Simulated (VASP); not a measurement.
Here is a VASP 6.6.1 calculation.

File INCAR:

```
SYSTEM = AlAs
  PREC = Accurate
  ENCUT = 400
  EDIFF = 1E-6
  ISMEAR = 0
  SIGMA = 0.05
  LREAL = .FALSE.
  LASPH = .TRUE.
  NELM = 120
  ALGO = Normal
  ISIF = 2
  LWAVE = .FALSE.
  LCHARG = .FALSE.
  LDIPOL = .TRUE.
  IDIPOL = 3
  DIPOL = 0.5 0.5 0.372
  GGA = PE
  IVDW = 12
  NBANDS = 16
  GGA_COMPAT = .FALSE.
  NELMDL = -8
```

Contents of KPOINTS:

```
regular mesh
0
G
  9 9 1
  0 0 0
```

Contents of POSCAR:

```
AlAs
1.0
    4.0381638309      0.0000000000      0.0000000000
   -2.0190819154      3.4971524622      0.0000000000
    0.0000000000      0.0000000000     18.4172773539
Al As
2 2
Direct
    0.3333333333      0.6666666667      0.2692384212
    0.0000000000      1.0000000000      0.4999260845
    0.6666666667      0.3333333333      0.2443357894
    0.3333333333      0.6666666667      0.4750234526
```

Potentials or basis: VASP PAW PBE potentials, release 64 (Al, As).

Command:

```bash
$ cat potpaw_PBE.64/Al/POTCAR potpaw_PBE.64/As/POTCAR > POTCAR
$ mpirun -np 1 vasp_std > vasp.out
```

Problem. Predict the largest force.

Solution. 0.242 eV/Å.

Problem. Estimate the band gap on the k mesh.

Solution. 0.80 eV (least direct gap 1.06 eV).

Problem. What does it give for the dispersion energy per atom?

Solution. -0.177 eV.

Forces on the atoms (eV/Å):
```
Al   0.000  0.000  0.242
Al   0.000  0.000 -0.056
As   0.000  0.000  0.012
As   0.000  0.000 -0.197
```

Run time: the PBE+D3(BJ) single point behind this (4 atoms in its input) needed 29 s on one MPI rank of Intel Xeon 6975P-C (Granite Rapids). The host was shared, so the time is rough.
